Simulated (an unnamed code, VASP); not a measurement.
## Ta: VASP beside the unnamed code

```
CELL_PARAMETERS angstrom
-1.70043 1.64023 1.39419
1.70043 -1.64023 1.39419
1.70043 1.64023 -1.39419
ATOMIC_POSITIONS crystal
Ta 0.00000 0.00000 0.00000
```

Change from the starting cell: normal strain along x +0.0367, normal strain along z -0.1500.

Alike in both runs: task single point; functional PBEsol; k mesh 20 × 20 × 20; occupations gaussian, width 0.15 eV; no spin polarisation.

```csv
,VASP,unnamed code
version,VASP 6.6.1,unnamed code
potentials or method,"VASP PAW PBE potentials, release 64 (Ta_pv)","scalar-relativistic, plane waves, PAW"
plane-wave cutoff (eV),520,420
valence electrons in the cell,11,13
```

```tsv
	VASP	unnamed code	unnamed code less VASP
gap on the k mesh at the Fermi level (eV)	none	none	-
pressure (GPa)	38.1	37.4	-0.69
traceless stress, the component that is largest in VASP (GPa)	17.63	17.53	-0.099
```

VASP's potentials were made for PBE, not for PBEsol, and the unnamed code warns of the same on its side. A gap of «none» marks a metal or a gap that the smearing closes. Both programs put the cell under a high pressure, so it lies far from rest at this level. With one functional, cell and mesh, what is left measures potentials, basis and numerics. VASP's potentials hold 11 valence electrons a cell and the unnamed code's 13, so a difference there can come from the potentials and not from the codes.

Spin-orbit coupling is off throughout.

Time and hardware:

|  | VASP | unnamed code |
| --- | --- | --- |
| wall time | not given | 9.4 s |
| run on | 1 core | 1 thread |
| processor | Intel Xeon Platinum 8559C (Emerald Rapids) | Arm Neoverse V2 |
| launch command | `mpirun -np 1 vasp_std > vasp.out` | `dft run input.yaml --threads 1 --pin off --max-ram 2048MiB --backend cpu --events-out ev --progress --plain --runs-dir out` |

Each run was timed once on a host shared with other jobs, which can slow it. A time includes anything else that the run computed. The unnamed code was a development build. These times show the scale of the cost.
